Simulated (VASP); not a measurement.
# Hg (Fd-3m) in VASP: a series of runs, part 2 of 2

VASP 6.6.1.

## Step 3: Single point, revPBE (139.63 Å³/atom)

This run uses another cell than the first one, of 139.63 Å³/atom.

Input file INCAR:

```
ALGO = Normal ; EDIFF = 1E-6
ENCUT = 500 ; GGA = RE
GGA_COMPAT = False ; ISIF = 2
ISMEAR = -1 ; LASPH = True
LCHARG = False ; LREAL = False
LWAVE = False ; NBANDS = 19
NELM = 120 ; PREC = Accurate
SIGMA = 0.1
```

Input file KPOINTS:

```
k-points
0
Gamma
  6 6 6
```

Input file POSCAR:

```
Hg
1.0
    0.0000000000      5.1879712650      5.1879712650
    5.1879712650      0.0000000000      5.1879712650
    5.1879712650      5.1879712650      0.0000000000
Hg
2
Direct
    0.1250000000      0.1250000000      0.1250000000
    0.8750000000      0.8750000000      0.8750000000
```

Potentials or basis: VASP PAW PBE potentials, release 64 (Hg).

Launch:

```sh
> cat potpaw_PBE.64/Hg/POTCAR > POTCAR
> mpirun -np 1 vasp_std > vasp.out
```

OUTCAR:

```text
EDIFF = 1E-6
   ENCUT = 500
   GGA = RE
   ISIF = 2
   ISMEAR = -1
   LASPH = True
   LREAL = False
   NELM = 120
   PREC = Accurate

 ion  position               nearest neighbor table
   1  0.125  0.125  0.125-
   2  0.875  0.875  0.875-

  LATTYP: Found a face centered cubic cell.
 ALAT       =    10.3759425300

  Lattice vectors:

 A1 = (   0.0000000000,   5.1879712650,   5.1879712650)
 A2 = (   5.1879712650,   0.0000000000,   5.1879712650)
 A3 = (   5.1879712650,   5.1879712650,   0.0000000000)

Analysis of symmetry for initial positions (statically):
=====================================================================
 Subroutine PRICEL returns:
 Original cell was already a primitive cell.

 Routine SETGRP: Setting up the symmetry group for a
 face centered cubic supercell.

[... 150 lines left out ...]

 Free energy of the ion-electron system (eV)
  ---------------------------------------------------
  ext. energy  EPLUGINS =         0.00000000
  ---------------------------------------------------
  free energy    TOTEN  =        -0.00722994 eV

  energy without entropy =       -0.00722994  energy(sigma->0) =       -0.00722994

 E-fermi :  -2.9639     XC(G=0):  -3.6287

 val. band max:       -4.9374363688   @ k =   0.0000   0.0000   0.0000
 cond. band min:      -0.8449412678   @ k =  -0.3333   0.3333   0.0000
 fundamental gap:      4.0924951009
 Fermi energy:        -2.9638945592

 k-point     1 :       0.0000    0.0000    0.0000
  band No.  band energies     occupation
      1      -8.6978      2.00000
      2      -8.6978      2.00000
      3      -8.6978      2.00000
      4      -8.6913      2.00000
      5      -8.6913      2.00000
      6      -8.6434      2.00000
[... 329 lines left out ...]
      6      -8.6674      2.00000
[... 11 lines left out ...]
     18       1.9634      0.00000
     19       3.1993      0.00000

------------------------ aborting loop because EDIFF is reached ----------------------------------------

  FORCE on cell =-STRESS in cart. coord.  units (eV):
  Direction    XX          YY          ZZ          XY          YZ          ZX
  --------------------------------------------------------------------------------------
  -------------------------------------------------------------------------------------
  Total        0.0368605      0.0368605      0.0368605      0.0000000      0.0000000     -0.0000000
  in kB        0.2114701      0.2114701      0.2114701      0.0000000      0.0000000     -0.0000000
  external PRESSURE =       0.2114701 kB  Pullay stress =       0.0000000 kB

 VOLUME and BASIS-vectors are now :
 -----------------------------------------------------------------------------
  energy-cutoff  :      500.00
  volume of cell :      279.27
      direct lattice vectors                 reciprocal lattice vectors
     0.000000000  5.187971265  5.187971265    -0.096376787  0.096376787  0.096376787
     5.187971265  0.000000000  5.187971265     0.096376787 -0.096376787  0.096376787
     5.187971265  5.187971265  0.000000000     0.096376787  0.096376787 -0.096376787

 POSITION                                       TOTAL-FORCE (eV/Angst)
 -----------------------------------------------------------------------------------
      1.29699      1.29699      1.29699         0.000000     -0.000000     -0.000000
      9.07895      9.07895      9.07895        -0.000000      0.000000      0.000000
 -----------------------------------------------------------------------------------
    total drift:                               -0.000000      0.000000     -0.000000

  FREE ENERGIE OF THE ION-ELECTRON SYSTEM (eV)
  ---------------------------------------------------
  free  energy   TOTEN  =        -0.0072299407 eV

  energy  without entropy=       -0.0072299391  energy(sigma->0) =       -0.00722994
```

OSZICAR:

```text
N       E                     dE             d eps       ncg     rms          rms(c)
DAV:   1     0.154503142717E+03    0.15450E+03   -0.82346E+03   608   0.907E+02
DAV:   2     0.903395722974E+01   -0.14547E+03   -0.13915E+03   771   0.204E+02
DAV:   3     0.330825925516E-01   -0.90009E+01   -0.89834E+01   677   0.591E+01
DAV:   4    -0.714974438324E-02   -0.40232E-01   -0.40229E-01   635   0.474E+00
DAV:   5    -0.751573335674E-02   -0.36599E-03   -0.36598E-03   650   0.335E-01    0.276E-01
DAV:   6    -0.713750153500E-02    0.37823E-03   -0.18511E-03   641   0.336E-01    0.677E-02
DAV:   7    -0.719739050464E-02   -0.59889E-04   -0.17369E-04   614   0.928E-02    0.280E-02
DAV:   8    -0.723587742596E-02   -0.38487E-04   -0.34633E-05   614   0.577E-02    0.611E-03
DAV:   9    -0.723438919522E-02    0.14882E-05   -0.64670E-07   498   0.762E-03    0.185E-03
DAV:  10    -0.723035607780E-02    0.40331E-05   -0.21373E-06   483   0.774E-03    0.534E-04
DAV:  11    -0.722994071111E-02    0.41537E-06   -0.29977E-07   492   0.340E-03
   1 F= -.72299407E-02 E0= -.72299399E-02  d E =-.165039E-08
```

It took 90 s on 1 thread of Intel Xeon 8481C, shared host; peak memory 0.41 GiB.

What came out:

```
Free energy            : -0.0072 eV
Pressure               : 0.0 GPa
Band gap on the k mesh : 4.09 eV (least direct gap 4.56 eV)
```

Caveat: the PAW data sets were made with another functional, which shifts forces and pressure a little; spin-orbit coupling is left out, which moves the levels of the heavy elements. A k mesh can miss the band edges.

## Step 4: Single point, revPBE (156.39 Å³/atom)

This run uses another cell than the first one, of 156.39 Å³/atom.

Input file INCAR:

```
ALGO = Normal
EDIFF = 1E-6
ENCUT = 500
GGA = RE
GGA_COMPAT = False
ISIF = 2
ISMEAR = -1
LASPH = True
LCHARG = True
LELF = True
LREAL = False
LVHAR = True
LWAVE = False
NBANDS = 19
NELM = 120
PREC = Accurate
SIGMA = 0.1
```

KPOINTS is that of step 3.

Input file POSCAR:

```
Hg
1.0
    0.0000000000      5.3877020389      5.3877020389
    5.3877020389      0.0000000000      5.3877020389
    5.3877020389      5.3877020389      0.0000000000
Hg
2
Direct
    0.1250000000      0.1250000000      0.1250000000
    0.8750000000      0.8750000000      0.8750000000
```

Launch:

```sh
> cat potpaw_PBE.64/Hg/POTCAR > POTCAR
> mpirun -np 1 vasp_std > vasp.out
```

Run time: 67 s. Hardware: 1 thread of Intel Xeon 8481C, shared host; peak memory 0.44 GiB.

It converged, with:

- Free energy: -0.0140 eV
- Pressure: 0.0 GPa
- Band gap on the k mesh: 4.31 eV (least direct gap 4.67 eV)

Levels at points of the mesh, in eV from the valence-band top:
| k point | band 9 | band 10 | band 11 | band 12 | band 13 | band 14 | band 15 | band 16 |
| --- | --- | --- | --- | --- | --- | --- | --- | --- |
| (0.00, 0.00, 0.00) | -3.57 | -3.57 | -0.98 | 0.00 | 5.29 | 5.29 | 5.29 | 5.99 |
| (0.50, 0.00, 0.00) | -3.57 | -3.57 | -0.75 | -0.28 | 4.42 | 4.96 | 4.96 | 6.37 |
| (0.50, 0.50, 0.00) | -3.56 | -3.56 | -0.52 | -0.52 | 4.60 | 4.60 | 5.19 | 5.19 |

Caveat: the PAW data sets were made with another functional, which shifts forces and pressure a little; spin-orbit coupling is left out, which moves the levels of the heavy elements. A k mesh can miss the band edges.

## Step 5: The runs side by side

| cell | gap on the mesh (eV) | pressure (GPa) |
| --- | --- | --- |
| a = 7.433 Å, angles 60.0°, 2 atoms | 4.17 | 0.0 |
| a = 7.337 Å, angles 60.0°, 2 atoms | 4.09 | 0.0 |
| a = 7.619 Å, angles 60.0°, 2 atoms | 4.31 | 0.0 |

Alike in all rows: task single point; level revPBE; potentials or basis VASP PAW PBE potentials, release 64 (Hg); no spin polarisation; k mesh 6 × 6 × 6; cutoff (eV) 500; smearing fermi-dirac 0.1 eV.

Caveats: the PAW data sets were made with another functional, which shifts forces and pressure a little; spin-orbit coupling is left out, which moves the levels of the heavy elements.

Absolute energies hang on the potentials; compare differences alone.
